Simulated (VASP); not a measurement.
# KSnO3 (R-3) in VASP: single point with r2SCAN

Aim: the single point of KSnO3 with r2SCAN.

All numbers are computed with VASP 6.6.1; they aren't measurements. Logs are shortened: lines on timing, memory, paths and dates and some standing lists are left out, and cuts for length are marked.

### Step 1. The cell of the first run

It takes space group R-3 (No. 148, trigonal). The conventional cell has a = 6.091 Å, b = 6.091 Å, c = 16.488 Å, α = 90.00°, β = 90.00°, γ = 120.00°. K (site symmetry 3) has 6 O at 2.43 to 2.61 Å within 3.2 Å. Within 3.1 Å of Sn (site symmetry 3) lie 6 O at 2.32 to 2.42 Å. O (site symmetry 1) has 2 Sn at 2.32 to 2.42 Å and 2 K at 2.43 to 2.61 Å and 3 O at 3.15 to 3.16 Å within 3.2 Å.

### Step 2. Single point, r2SCAN

Contents of POSCAR:

```
KSnO3
1.0
    0.0000000000     -3.4438230000      5.0243120000
    2.8432370000     -1.9431670000     -5.0243120000
    3.6816520000      1.9431670000      5.0243120000
K Sn O
2 2 6
Direct
    0.6383000000      0.3617000000      0.0851000000
    0.3617000000      0.6383000000      0.9149000000
    0.8488000000      0.1512000000      0.4536000000
    0.1512000000      0.8488000000      0.5464000000
    0.0400000000      0.5570000000      0.7440000000
    0.4430000000      0.2270000000      0.7440000000
    0.7730000000      0.9600000000      0.7440000000
    0.9600000000      0.4430000000      0.2560000000
    0.5570000000      0.7730000000      0.2560000000
    0.2270000000      0.0400000000      0.2560000000
```

Contents of INCAR.step1:

```
PREC = Accurate
ENCUT = 520
ISMEAR = -1
SIGMA = 0.1
LREAL = F
LASPH = T
NELM = 80
NBANDS = 52
GGA = PE
ALGO = Normal
EDIFF = 1E-4
LWAVE = T
LCHARG = F
```

Contents of INCAR.step2:

```
PREC = Accurate
ENCUT = 520
EDIFF = 1E-7
ISMEAR = -1
SIGMA = 0.1
LREAL = F
LASPH = T
NELM = 80
ALGO = Normal
ISIF = 2
LWAVE = F
LCHARG = T
METAGGA = R2SCAN
LMIXTAU = T
LELF = T
LVHAR = T
NBANDS = 52
ISTART = 1
```

Contents of KPOINTS:

```
regular mesh
0
Gamma
  6 6 6
```

Potentials or basis: VASP PAW PBE potentials, release 64 (K_sv, Sn_d, O).

Started as:

```bash
cat potpaw_PBE.64/K_sv/POTCAR potpaw_PBE.64/Sn_d/POTCAR potpaw_PBE.64/O/POTCAR > POTCAR
cp INCAR.step1 INCAR
mpirun -np 1 vasp_std > vasp.out
cp INCAR.step2 INCAR
mpirun -np 1 vasp_std > vasp.out
```

OUTCAR:

```text
PREC = Accurate
   ENCUT = 520
   EDIFF = 1E-7
   ISMEAR = -1
   LREAL = F
   LASPH = T
   NELM = 80
   ISIF = 2
   METAGGA = R2SCAN
   ISTART = 1

 ion  position               nearest neighbor table
   1  0.638  0.362  0.085-   9 2.43   8 2.43  10 2.43   6 2.61   7 2.61   5 2.61   3 3.47   2 3.64
                             2 3.64   2 3.64
   2  0.362  0.638  0.915-   6 2.43   5 2.43   7 2.43   9 2.61  10 2.61   8 2.61   4 3.47   1 3.64
                             1 3.64   1 3.64
   3  0.849  0.151  0.454-   8 2.32   9 2.32  10 2.32   7 2.42   5 2.42   6 2.42   1 3.47   4 3.55
                             4 3.55   4 3.55
   4  0.151  0.849  0.546-   5 2.32   6 2.32   7 2.32  10 2.42   8 2.42   9 2.42   2 3.47   3 3.55
                             3 3.55   3 3.55
   5  0.040  0.557  0.744-   4 2.32   3 2.42   2 2.43   1 2.61
   6  0.443  0.227  0.744-   4 2.32   3 2.42   2 2.43   1 2.61
   7  0.773  0.960  0.744-   4 2.32   3 2.42   2 2.43   1 2.61
   8  0.960  0.443  0.256-   3 2.32   4 2.42   1 2.43   2 2.61
   9  0.557  0.773  0.256-   3 2.32   4 2.42   1 2.43   2 2.61
  10  0.227  0.040  0.256-   3 2.32   4 2.42   1 2.43   2 2.61

  LATTYP: Found a trigonal (rhomboedric) cell.
 ALAT       =     6.5248890000
 COS(alpha) =     0.5642471466

  Lattice vectors:

 A1 = (   6.5248890000,   0.0000000000,   0.0000000000)
 A2 = (   3.6816520000,   5.3869900000,   0.0000000000)
 A3 = (   3.6816520000,   1.9431670000,   5.0243120000)

Analysis of symmetry for initial positions (statically):
=====================================================================
 Subroutine PRICEL returns:
 Original cell was already a primitive cell.

 Routine SETGRP: Setting up the symmetry group for a
 trigonal (rhombohedral) supercell.

 Subroutine GETGRP returns: Found  6 space group operations
 (whereof  6 operations were pure point group operations)
 out of a pool of 12 trial point group operations.

The static configuration has the point symmetry S_6 .

Analysis of symmetry for dynamics (positions and initial velocities):
=====================================================================
 Subroutine PRICEL returns:
 Original cell was already a primitive cell.

 Routine SETGRP: Setting up the symmetry group for a
 trigonal (rhombohedral) supercell.

 Subroutine GETGRP returns: Found  6 space group operations
 (whereof  6 operations were pure point group operations)
 out of a pool of 12 trial point group operations.

The dynamic configuration has the point symmetry S_6 .

 Subroutine INISYM returns: Found  6 space group operations
 (whereof  6 operations are pure point group operations),
 and found     1 'primitive' translations

----------------------------------------------------------------------------------------

                                     Primitive cell

  volume of cell :     176.6021

  direct lattice vectors                    reciprocal lattice vectors
     0.000000000 -3.443823000  5.024312000     0.000000000 -0.185632422  0.071793869
     2.843237000 -1.943167000 -5.024312000     0.153259312 -0.104742621 -0.071793919
     3.681652000  1.943167000  5.024312000     0.153259312  0.080889801  0.055444438

  length of vectors
     6.091274738  6.091272913  6.524888544     0.199032047  0.199032159  0.181949615

  position of ions in fractional coordinates (direct lattice)
     0.638300000  0.361700000  0.085100000
     0.361700000  0.638300000  0.914900000
     0.848800000  0.151200000  0.453600000
     0.151200000  0.848800000  0.546400000
     0.040000000  0.557000000  0.744000000
     0.443000000  0.227000000  0.744000000
     0.773000000  0.960000000  0.744000000
     0.960000000  0.443000000  0.256000000
     0.557000000  0.773000000  0.256000000
     0.227000000  0.040000000  0.256000000

  ion indices of the primitive-cell ions
   primitive index   ion index
                 1           1
                 2           2
                 3           3
                 4           4
                 5           5
                 6           6
                 7           7
                 8           8
                 9           9
                10          10

----------------------------------------------------------------------------------------

 KPOINTS: regular mesh

Automatic generation of k-mesh.
 Grid dimensions read from file:
 generate k-points for:    6    6    6

 Generating k-lattice:

  Cartesian coordinates                     Fractional coordinates (reciprocal lattice)
     0.000000000 -0.030938737  0.011965645     0.166666667  0.000000000  0.000000000
     0.025543219 -0.017457104 -0.011965653     0.000000000  0.166666667  0.000000000
     0.025543219  0.013481633  0.009240740     0.000000000 -0.000000000  0.166666667

  Length of vectors
     0.033172008  0.033172026  0.030324936

  Shift w.r.t. Gamma in fractional coordinates (k-lattice)
     0.000000000  0.000000000  0.000000000

 Subroutine IBZKPT returns following result:
 ===========================================

 Found     40 irreducible k-points:

 Following reciprocal coordinates:
            Coordinates               Weight
  0.000000  0.000000  0.000000      1.000000
  0.166667 -0.000000  0.000000      6.000000
  0.333333  0.000000  0.000000      6.000000
  0.500000  0.000000  0.000000      3.000000
  0.166667  0.166667  0.000000      6.000000
  0.333333  0.166667  0.000000      6.000000
[... 16 lines left out ...]
  0.333333  0.166667  0.166667      6.000000
  0.333333  0.500000  0.166667      6.000000
 [... further k-points ...]
   k-points           NKPTS =     40   k-points in BZ     NKDIM =     40   number of bands    NBANDS=     52
   number of dos      NEDOS =    301   number of ions     NIONS =     10
   total plane-waves  NPLWV = 115200
   dimension x,y,z NGX =    48 NGY =   48 NGZ =   50
   dimension x,y,z NGXF=    96 NGYF=   96 NGZF=  100
   ions per type =               2   2   6
   NGX,Y,Z   is equivalent  to a cutoff of  13.10, 13.10, 12.74 a.u.
   NGXF,Y,Z  is equivalent  to a cutoff of  26.20, 26.20, 25.48 a.u.
 SYSTEM =  unknown system
   PREC   = accura    normal or accurate (medium, high low for compatibility)
   ISTART =      1    job   : 0-new  1-cont  2-samecut
   ICHARG =      0    charge: 1-file 2-atom 10-const
   ISPIN  =      1    spin polarized calculation?
   LNONCOLLINEAR =      F non collinear calculations
   LSORBIT =      F    spin-orbit coupling
   LASPH  =      T    aspherical Exc in radial PAW
   ENCUT  =  520.0 eV  38.22 Ry    6.18 a.u.  11.33 11.33 12.13*2*pi/ulx,y,z
   NELM   =     80;   NELMIN=  2; NELMDL=  0     # of ELM steps
   EDIFF  = 0.1E-06   stopping-criterion for ELM
   LREAL  =      F    real-space projection
   EDIFFG = 0.1E-05   stopping-criterion for IOM
   NSW    =      0    number of steps for IOM
   IBRION =     -1    ionic relax: 0-MD 1-quasi-New 2-CG
   NFREE  =      0    steps in history (QN), initial steepest desc. (CG)
   ISIF   =      2    stress and relaxation
   ISYM   =      2    0-nonsym 1-usesym 2-fastsym
   POTIM  = 0.5000    time-step for ionic-motion
   TEBEG  =    0.0;   TEEND  =   0.0 temperature during run
   PSTRESS=    0.0 pullay stress
   NELECT =      82.0000    total number of electrons
   NUPDOWN=      -1.0000    fix difference up-down
   EMIN   =  10.00;   EMAX   =-10.00  energy-range for DOS
   EFERMI =   0.00;   METHOD = LEGACY
   ISMEAR =    -1;   SIGMA  =   0.10  broadening in eV -4-tet -1-fermi 0-gaus
   EFERMI_NEDOS =   21; number of points for ismear=-14 and -15
   IALGO  =     38    algorithm
   IMIX   =      4    mixing-type and parameters
     AMIX     =   0.40;   BMIX     =  1.00
     AMIX_MAG =   1.60;   BMIX_MAG =  1.00
  volume/ion in A,a.u.               =      17.66       119.18
  Fermi-wavevector in a.u.,A,eV,Ry     =   1.267693  2.395593 21.865188  1.607046
  Thomas-Fermi vector in A             =   2.400828
   LORBIT       =      0    0 simple, 1 ext, 2 COOP (PROOUT), +10 PAW based schemes
   METAGGA = R2SCAN    functional components
   LHFCALC =     F    Hartree Fock is set to
   AEXX    =    0.0000 exact exchange contribution
   IVDW    =     0    specifies the selected vdW correction
   LEPSILON=     F    determine dielectric tensor
   LRPA    =     F    only Hartree local field effects (RPA)
 non-spin polarized calculation
  energy-cutoff  :      520.00
  volume of cell :      176.60
 maximum number of plane-waves:      4796
 NGX is ok and might be reduce to    48

 number of electron      82.0000004 magnetization

 Free energy of the ion-electron system (eV)
  ---------------------------------------------------
  ext. energy  EPLUGINS =         0.00000000
  ---------------------------------------------------
  free energy    TOTEN  =      -105.89605604 eV

  energy without entropy =     -105.43924090  energy(sigma->0) =     -105.66764847

 E-fermi :   0.0102     XC(G=0):  -9.7549

 val. band max:        0.0082785020   @ k =   0.3333   0.5000   0.1667
 cond. band min:       0.0126554348   @ k =  -0.3333   0.1667   0.1667
 fundamental gap:      0.0043769329
 Fermi energy:         0.0101879537

 k-point     1 :       0.0000    0.0000    0.0000
  band No.  band energies     occupation
      1     -27.1150      2.00000
      2     -27.0389      2.00000
      3     -20.8803      2.00000
      4     -20.8803      2.00000
      5     -20.8134      2.00000
      6     -20.8133      2.00000
[... 44 lines left out ...]
     51       8.8480      0.00000
     52      10.8453      0.00000

 k-point     2 :       0.1667   -0.0000    0.0000
  band No.  band energies     occupation
      1     -27.1105      2.00000
      2     -27.0433      2.00000
      3     -20.8906      2.00000
      4     -20.8834      2.00000
      5     -20.8111      2.00000
      6     -20.8023      2.00000
[... 44 lines left out ...]
     51       9.4146      0.00000
     52      10.7205      0.00000
[... 1153 lines left out ...]
     51       9.7367      0.00000
     52      10.3361      0.00000

 k-point    24 :       0.3333    0.5000    0.1667
  band No.  band energies     occupation
      1     -27.0895      2.00000
      2     -27.0640      2.00000
      3     -20.9189      2.00000
      4     -20.8750      2.00000
      5     -20.8213      2.00000
      6     -20.7723      2.00000
[... 44 lines left out ...]
     51       9.7560      0.00000
     52      10.5388      0.00000

 [... further k-points ...]

------------------------ aborting loop because EDIFF is reached ----------------------------------------

  FORCE on cell =-STRESS in cart. coord.  units (eV):
  Direction    XX          YY          ZZ          XY          YZ          ZX
  --------------------------------------------------------------------------------------
  -------------------------------------------------------------------------------------
  Total      -14.6974595    -15.0360147    -15.1052908      0.2476691      0.0896011      0.1697598
  in kB     -133.3389273   -136.4103827   -137.0388723      2.2469143      0.8128828      1.5401019
  external PRESSURE =    -135.5960607 kB  Pullay stress =       0.0000000 kB

 VOLUME and BASIS-vectors are now :
 -----------------------------------------------------------------------------
  energy-cutoff  :      520.00
  volume of cell :      176.60
      direct lattice vectors                 reciprocal lattice vectors
     0.000000000 -3.443823000  5.024312000     0.000000000 -0.185632422  0.071793869
     2.843237000 -1.943167000 -5.024312000     0.153259312 -0.104742621 -0.071793919
     3.681652000  1.943167000  5.024312000     0.153259312  0.080889801  0.055444438

 POSITION                                       TOTAL-FORCE (eV/Angst)
 -----------------------------------------------------------------------------------
      1.34171     -2.73567      1.81729        -0.124756     -0.065846     -0.045133
      5.18318     -0.70815      3.20702         0.124756      0.065846      0.045133
      2.09989     -2.33550      5.78399         0.368334      0.194406      0.133252
      4.42499     -1.10832     -0.75968        -0.368334     -0.194406     -0.133252
      4.32283      0.22562      1.14052        -1.958281     -0.710069     -2.952543
      3.38456     -0.52100      4.82334        -3.589945      0.081560      0.402762
      5.46866     -3.08180      2.79854        -1.691192     -3.192440     -0.069213
      2.20206     -3.66944      3.88379         1.958281      0.710069      2.952543
      3.14033     -2.92283      0.20097         3.589945     -0.081560     -0.402762
      1.05623     -0.36202      2.22577         1.691192      3.192440      0.069213
 -----------------------------------------------------------------------------------
    total drift:                                0.000000      0.000000      0.000000

  FREE ENERGIE OF THE ION-ELECTRON SYSTEM (eV)
  ---------------------------------------------------
  free  energy   TOTEN  =      -105.8960560399 eV

  energy  without entropy=     -105.4392408979  energy(sigma->0) =     -105.66764847
```

Wall time 57 min (1 thread of Intel Xeon 8259CL, shared host); peak memory 0.57 GiB.

Results:

```
Free energy            : -105.8961 eV
Pressure               : -13.6 GPa
Largest force          : 3.613 eV/Å
Band gap on the k mesh : zero (bands 41 and 42 overlap by 0.09 eV)
```

Forces on the atoms (eV/Å):
```
K   -0.125 -0.066 -0.045
K    0.125  0.066  0.045
Sn   0.368  0.194  0.133
Sn  -0.368 -0.194 -0.133
O   -1.958 -0.710 -2.953
O   -3.590  0.082  0.403
O   -1.691 -3.192 -0.069
O    1.958  0.710  2.953
O    3.590 -0.082 -0.403
O    1.691  3.192  0.069
```

Levels at points of the mesh, in eV from the Fermi level:
| k point | band 39 | band 40 | band 41 | band 42 | band 43 | band 44 | band 45 | band 46 |
| --- | --- | --- | --- | --- | --- | --- | --- | --- |
| (0.00, 0.00, 0.00) | -0.23 | -0.18 | -0.18 | -0.12 | 1.83 | 3.48 | 6.49 | 7.56 |
| (0.50, 0.00, 0.00) | -0.18 | -0.17 | -0.11 | -0.02 | 2.83 | 3.12 | 6.60 | 6.75 |
| (0.50, 0.50, 0.00) | -0.24 | -0.17 | -0.10 | -0.09 | 2.71 | 3.15 | 6.66 | 6.81 |
| (0.00, 0.00, 0.50) | -0.21 | -0.21 | -0.09 | -0.09 | 2.54 | 3.39 | 5.60 | 7.45 |

Caveat: the cell stands under tension; the PAW data sets were made with another functional, which shifts forces and pressure a little; spin-orbit coupling is left out, which moves the levels of the heavy elements.
